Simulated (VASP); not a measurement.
# LiBe4 (C2/m) in VASP: relaxation of cell and atoms with PBE

Aim: the relaxation of cell and atoms of LiBe4 with PBE.

All numbers are computed with VASP 6.6.1; they aren't measurements. Logs are shortened: lines on timing, memory, paths and dates and some standing lists are left out, and cuts for length are marked.

### 1 The cell of the first run

Symmetry: C2/m, No. 12, monoclinic system. Conventional cell: a = 3.627 Å, b = 2.564 Å, c = 8.165 Å, α = 90.00°, β = 95.08°, γ = 90.00°. Within 2.6 Å of Li (site symmetry 2/m) lie 6 Be at 1.93 to 2.01 Å and 6 Li at 2.22 to 2.56 Å. Within 2.6 Å of Be (site symmetry m) lie 3 Li at 1.93 to 2.01 Å and 9 Be at 2.21 to 2.56 Å. Within 3.0 Å of Be (site symmetry m) lie 14 Be at 2.15 to 2.91 Å.

The cell was generated, and may not be a known phase.

### 2 Relaxation of cell and atoms, PBE

File INCAR:

```
PREC = Accurate ; ENCUT = 750
EDIFF = 1E-7 ; ISMEAR = 0
SIGMA = 0.2 ; LREAL = False
LASPH = True ; NELM = 120
ALGO = Normal ; ISIF = 3
LWAVE = False ; LCHARG = False
GGA = PE ; IBRION = 2
NSW = 36 ; EDIFFG = -0.08
GGA_COMPAT = False ; NELMIN = 4
```

File KPOINTS:

```
regular mesh
0
Gamma
  7 7 2
```

File POSCAR:

```
LiBe4
1.0
    1.8133344300     -1.2818954300      0.0000000000
    1.8133344300      1.2818954300      0.0000000000
   -0.7233182800      0.0000000000      8.1329386100
Li Be
1 4
Direct
    0.0000000000      0.0000000000      0.0000000000
    0.6130560000      0.6130560000      0.8219469800
    0.1987099900      0.1987099900      0.6059489800
    0.8012900100      0.8012900100      0.3940510200
    0.3869440000      0.3869440000      0.1780530200
```

Potentials or basis: VASP PAW PBE potentials, release 64 (Li_sv, Be).

On the command line:

```sh
$ cat potpaw_PBE.64/Li_sv/POTCAR potpaw_PBE.64/Be/POTCAR > POTCAR
$ mpirun -np 1 vasp_std > vasp.out
```

OUTCAR:

```text
PREC = Accurate
   ENCUT = 750
   EDIFF = 1E-7
   ISMEAR = 0
   LREAL = False
   LASPH = True
   NELM = 120
   ISIF = 3
   GGA = PE
   IBRION = 2
   NSW = 36
   EDIFFG = -0.08
   NELMIN = 4

 ion  position               nearest neighbor table
   1  0.000  0.000  0.000-   2 1.93   5 1.93   2 2.01   2 2.01   5 2.01   5 2.01
   2  0.613  0.613  0.822-   1 1.93   1 2.01   1 2.01   3 2.21   3 2.22   3 2.22
   3  0.199  0.199  0.606-   4 2.15   4 2.21   4 2.21   2 2.21   2 2.22   2 2.22
   4  0.801  0.801  0.394-   3 2.15   3 2.21   3 2.21   5 2.21   5 2.22   5 2.22
   5  0.387  0.387  0.178-   1 1.93   1 2.01   1 2.01   4 2.21   4 2.22   4 2.22

  LATTYP: Found a base centered monoclinic cell.
 ALAT       =     3.6266688600
 B/A-ratio  =     0.7069271993
 C/A-ratio  =     2.2513883707
 COS(beta)  =    -0.0885872294

  Lattice vectors:

 A1 = (   1.8133344300,  -1.2818954300,   0.0000000000)
 A2 = (   1.8133344300,   1.2818954300,   0.0000000000)
 A3 = (  -0.7233182800,   0.0000000000,   8.1329386100)

Analysis of symmetry for initial positions (statically):
=====================================================================
 Subroutine PRICEL returns:
 Original cell was already a primitive cell.

 Routine SETGRP: Setting up the symmetry group for a
 base centered monoclinic supercell.

 Subroutine GETGRP returns: Found  4 space group operations
 (whereof  4 operations were pure point group operations)
 out of a pool of  4 trial point group operations.

The static configuration has the point symmetry C_2h.

Analysis of symmetry for dynamics (positions and initial velocities):
=====================================================================
 Subroutine PRICEL returns:
 Original cell was already a primitive cell.

 Routine SETGRP: Setting up the symmetry group for a
 base centered monoclinic supercell.

 Subroutine GETGRP returns: Found  4 space group operations
 (whereof  4 operations were pure point group operations)
 out of a pool of  4 trial point group operations.

The dynamic configuration has the point symmetry C_2h.

 Subroutine INISYM returns: Found  4 space group operations
 (whereof  4 operations are pure point group operations),
 and found     1 'primitive' translations

----------------------------------------------------------------------------------------

                                     Primitive cell

  volume of cell :      37.8101

  direct lattice vectors                    reciprocal lattice vectors
     1.813334430 -1.281895430  0.000000000     0.275735127 -0.390047416  0.024523025
     1.813334430  1.281895430  0.000000000     0.275735127  0.390047416  0.024523025
    -0.723318280  0.000000000  8.132938610     0.000000000  0.000000000  0.122956787

  length of vectors
     2.220684050  2.220684050  8.165040096     0.478297215  0.478297215  0.122956787

  position of ions in fractional coordinates (direct lattice)
     0.000000000  0.000000000  0.000000000
     0.613056000  0.613056000  0.821946980
     0.198709990  0.198709990  0.605948980
     0.801290010  0.801290010  0.394051020
     0.386944000  0.386944000  0.178053020

  ion indices of the primitive-cell ions
   primitive index   ion index
                 1           1
                 2           2
                 3           3
                 4           4
                 5           5

----------------------------------------------------------------------------------------

 KPOINTS: regular mesh

Automatic generation of k-mesh.
 Grid dimensions read from file:
 generate k-points for:    7    7    2

 Generating k-lattice:

  Cartesian coordinates                     Fractional coordinates (reciprocal lattice)
     0.039390732 -0.055721059  0.003503289     0.142857143 -0.000000000  0.000000000
     0.039390732  0.055721059  0.003503289    -0.000000000  0.142857143  0.000000000
     0.000000000  0.000000000  0.061478393     0.000000000  0.000000000  0.500000000

  Length of vectors
     0.068328174  0.068328174  0.061478393

  Shift w.r.t. Gamma in fractional coordinates (k-lattice)
     0.000000000  0.000000000  0.000000000

 Subroutine IBZKPT returns following result:
 ===========================================

 Found     32 irreducible k-points:

 Following reciprocal coordinates:
            Coordinates               Weight
  0.000000  0.000000  0.000000      1.000000
  0.142857  0.000000 -0.000000      4.000000
  0.285714  0.000000  0.000000      4.000000
  0.428571  0.000000  0.000000      4.000000
  0.142857  0.142857  0.000000      2.000000
  0.285714  0.142857  0.000000      4.000000
[... 16 lines left out ...]
  0.428571  0.142857  0.500000      4.000000
 -0.428571  0.142857  0.500000      4.000000
 [... further k-points ...]
   k-points           NKPTS =     32   k-points in BZ     NKDIM =     32   number of bands    NBANDS=      9
   number of dos      NEDOS =    301   number of ions     NIONS =      5
   total plane-waves  NPLWV =  32000
   dimension x,y,z NGX =    20 NGY =   20 NGZ =   80
   dimension x,y,z NGXF=    40 NGYF=   40 NGZF=  160
   ions per type =               1   4
   NGX,Y,Z   is equivalent  to a cutoff of  14.97, 14.97, 16.29 a.u.
   NGXF,Y,Z  is equivalent  to a cutoff of  29.94, 29.94, 32.58 a.u.
 SYSTEM =  unknown system
   PREC   = accura    normal or accurate (medium, high low for compatibility)
   ISTART =      0    job   : 0-new  1-cont  2-samecut
   ICHARG =      2    charge: 1-file 2-atom 10-const
   ISPIN  =      1    spin polarized calculation?
   LNONCOLLINEAR =      F non collinear calculations
   LSORBIT =      F    spin-orbit coupling
   LASPH  =      T    aspherical Exc in radial PAW
   ENCUT  =  750.0 eV  55.12 Ry    7.42 a.u.   4.96  4.96 18.23*2*pi/ulx,y,z
   NELM   =    120;   NELMIN=  4; NELMDL= -5     # of ELM steps
   EDIFF  = 0.1E-06   stopping-criterion for ELM
   LREAL  =      F    real-space projection
   EDIFFG = -.8E-01   stopping-criterion for IOM
   NSW    =     36    number of steps for IOM
   IBRION =      2    ionic relax: 0-MD 1-quasi-New 2-CG
   NFREE  =      1    steps in history (QN), initial steepest desc. (CG)
   ISIF   =      3    stress and relaxation
   ISYM   =      2    0-nonsym 1-usesym 2-fastsym
   POTIM  = 0.5000    time-step for ionic-motion
   TEBEG  =    0.0;   TEEND  =   0.0 temperature during run
   PSTRESS=    0.0 pullay stress
   NELECT =      11.0000    total number of electrons
   NUPDOWN=      -1.0000    fix difference up-down
   EMIN   =  10.00;   EMAX   =-10.00  energy-range for DOS
   EFERMI =   0.00;   METHOD = LEGACY
   ISMEAR =     0;   SIGMA  =   0.20  broadening in eV -4-tet -1-fermi 0-gaus
   EFERMI_NEDOS =   21; number of points for ismear=-14 and -15
   IALGO  =     38    algorithm
   IMIX   =      4    mixing-type and parameters
     AMIX     =   0.40;   BMIX     =  1.00
     AMIX_MAG =   1.60;   BMIX_MAG =  1.00
  volume/ion in A,a.u.               =       7.56        51.03
  Fermi-wavevector in a.u.,A,eV,Ry     =   1.084767  2.049912 16.010235  1.176719
  Thomas-Fermi vector in A             =   2.220865
   LORBIT       =      0    0 simple, 1 ext, 2 COOP (PROOUT), +10 PAW based schemes
   GGA     = PE    functional components
   LHFCALC =     F    Hartree Fock is set to
   AEXX    =    0.0000 exact exchange contribution
   IVDW    =     0    specifies the selected vdW correction
   LEPSILON=     F    determine dielectric tensor
   LRPA    =     F    only Hartree local field effects (RPA)
 conjugate gradient relaxation of ions
 non-spin polarized calculation
 Gauss-broadening in eV      SIGMA  =   0.20
  energy-cutoff  :      750.00
  volume of cell :       37.81
 maximum number of plane-waves:      1783
   NGX =  9   NGY =  9   NGZ = 37

--------------------------------------- Ionic step        1  -------------------------------------------

 number of electron      10.9999998 magnetization

 Free energy of the ion-electron system (eV)
  ---------------------------------------------------
  ext. energy  EPLUGINS =         0.00000000
  ---------------------------------------------------
  free energy    TOTEN  =       -14.20311166 eV

  energy without entropy =      -14.18895877  energy(sigma->0) =      -14.19603521

------------------------ aborting loop because EDIFF is reached ----------------------------------------

  FORCE on cell =-STRESS in cart. coord.  units (eV):
  Direction    XX          YY          ZZ          XY          YZ          ZX
  --------------------------------------------------------------------------------------
  -------------------------------------------------------------------------------------
  Total        3.4223365      0.3216718     11.5898023      0.0000000      0.0000000      4.5606989
  in kB      145.0191285     13.6306203    491.1098145      0.0000000      0.0000000    193.2564450
  external PRESSURE =     216.5865211 kB  Pullay stress =       0.0000000 kB
[... 98 lines left out ...]
  FREE ENERGIE OF THE ION-ELECTRON SYSTEM (eV)
  ---------------------------------------------------
  free  energy   TOTEN  =       -16.0212275907 eV

  energy  without entropy=      -16.0108025059  energy(sigma->0) =      -16.01601505

 E-fermi :   4.9238     XC(G=0):  -9.8615

 val. band max:        4.9183149747   @ k =   0.4286   0.1429   0.0000
 cond. band min:       4.9375066460   @ k =   0.4286   0.4286   0.5000
 fundamental gap:      0.0191916713
 Fermi energy:         4.9237531151

 k-point     1 :       0.0000    0.0000    0.0000
  band No.  band energies     occupation
      1     -40.3142      2.00000
      2      -4.9500      2.00000
      3      -3.9423      2.00000
      4      -2.0346      2.00000
      5       0.6661      2.00000
      6       1.2094      2.00000
      7       7.9338      0.00000
      8      10.1293      0.00000
      9      17.6254      0.00000
[... 265 lines left out ...]
 k-point    24 :      -0.4286    0.1429    0.5000
  band No.  band energies     occupation
      1     -40.1511      2.00000
      2       1.2198      2.00000
      3       1.7101      2.00000
      4       2.2242      2.00000
      5       2.5532      2.00000
      6       4.6189      1.96890
      7       6.1954      0.00000
      8       7.1498      0.00000
      9       8.5656      0.00000

 [... further k-points ...]

[... ionic steps 4 to 8 ...]

--------------------------------------- Ionic step        9  -------------------------------------------

 number of electron      10.9999996 magnetization

------------------------ aborting loop because EDIFF is reached ----------------------------------------
[... 73 lines left out ...]
--------------------------------------- Ionic step       11  -------------------------------------------

 number of electron      10.9999997 magnetization

 Free energy of the ion-electron system (eV)
  ---------------------------------------------------
  ext. energy  EPLUGINS =         0.00000000
  ---------------------------------------------------
  free energy    TOTEN  =       -16.36369458 eV

  energy without entropy =      -16.34990198  energy(sigma->0) =      -16.35679828

 E-fermi :   5.6038     XC(G=0): -10.0886

 val. band max:        5.5246976841   @ k =  -0.4286   0.4286   0.5000
 cond. band min:       5.6116080618   @ k =   0.4286   0.1429   0.5000
 fundamental gap:      0.0869103777
 Fermi energy:         5.6037776949

 k-point     1 :       0.0000    0.0000    0.0000
  band No.  band energies     occupation
      1     -40.0036      2.00000
      2      -5.1570      2.00000
      3      -3.7528      2.00000
      4      -1.9087      2.00000
      5       0.8647      2.00000
      6       1.4848      2.00000
      7       9.0368      0.00000
      8      10.1225      0.00000
      9      17.8527      0.00000
[... 308 lines left out ...]
  FREE ENERGIE OF THE ION-ELECTRON SYSTEM (eV)
  ---------------------------------------------------
  free  energy   TOTEN  =       -16.3636945764 eV

  energy  without entropy=      -16.3499019794  energy(sigma->0) =      -16.35679828

 reached required accuracy - stopping structural energy minimisation
```

Run time: 3.6 min. Hardware: 1 thread of Intel Xeon (Emerald Rapids), shared host; peak memory 0.18 GiB.

Results:

```
Free energy                           : -16.3637 eV
Relaxed volume                        : 8.77 Å³/atom
Relaxed cell                          : a = 2.211 Å, b = 2.211 Å, c = 9.666 Å, α = 82.27°, β = 82.27°, γ = 70.31°
Space group after relaxing (to 0.1 Å) : C2/m (No. 12)
Energy gained by relaxing             : 432.1 meV/atom
Ionic steps                           : 11
Pressure after relaxing               : -0.3 GPa
Largest force after relaxing          : 0.060 eV/Å
Band gap on the k mesh                : zero (an odd number of electrons rules out a gap without spin polarisation)
```

Forces in eV/Å, atoms in the order of the input:
```
Li   0.000  0.000  0.000
Be   0.034  0.000 -0.026
Be  -0.019  0.000  0.057
Be   0.019  0.000 -0.057
Be  -0.034  0.000  0.026
```

Stress tensor (GPa, compression positive):
```
-0.52  0.00  0.38
 0.00  0.38  0.00
 0.38  0.00 -0.75
```

The path:
```
step  energy change (eV)  largest force (eV/Å)  pressure (GPa)  volume (Å³)
   1              0.0000                2.7413           21.66        37.81
   2             -1.5908                1.1268            1.22        43.49
   3             -1.8181                0.6108           -4.46        46.26
   4             -1.8418                0.5489           -6.19        47.36
   5             -2.0173                0.4939           -2.63        45.07
   6             -2.0512                0.4417            0.08        43.72
   7             -2.1158                0.2746            1.32        43.06
   8             -2.1328                0.0654            2.60        42.51
   9             -2.1533                0.1185            0.37        43.51
  10             -2.1546                0.1756           -0.30        43.85
  11             -2.1606                0.0603           -0.29        43.87
```

Final structure:
```cif
data_structure
_symmetry_space_group_name_H-M 'P 1'
_symmetry_Int_Tables_number 1
_cell_length_a 2.2108
_cell_length_b 2.2108
_cell_length_c 9.6662
_cell_angle_alpha 82.273
_cell_angle_beta 82.273
_cell_angle_gamma 70.307
_cell_volume 43.87
loop_
_atom_site_label
_atom_site_type_symbol
_atom_site_fract_x
_atom_site_fract_y
_atom_site_fract_z
_atom_site_occupancy
Li1 Li 0.00000 0.00000 0.00000 1
Be1 Be 0.59546 0.59546 0.78360 1
Be2 Be 0.20878 0.20878 0.59459 1
Be3 Be 0.79122 0.79122 0.40541 1
Be4 Be 0.40454 0.40454 0.21640 1
```

Levels at points of the mesh, in eV from the Fermi level:
| k point | band 3 | band 4 | band 5 | band 6 | band 7 | band 8 | band 9 |
| --- | --- | --- | --- | --- | --- | --- | --- |
| (0.00, 0.00, 0.00) | -9.36 | -7.51 | -4.74 | -4.12 | 3.43 | 4.52 | 12.25 |
| (0.00, 0.00, 0.50) | -9.38 | -7.41 | -5.28 | -3.49 | 2.13 | 7.65 | 7.98 |

Caveat: the k points lie up to 0.43 Å⁻¹ apart in the final cell, too coarse for converged energies and pressures of a metal; the volume moved by over 15 % at a fixed basis, so the end points are rough; the relaxation stopped at a loose force limit of 0.08 eV/Å, so its end isn't a converged minimum.

The gap in the log of VASP goes by the Fermi energy; the results here count the filled bands.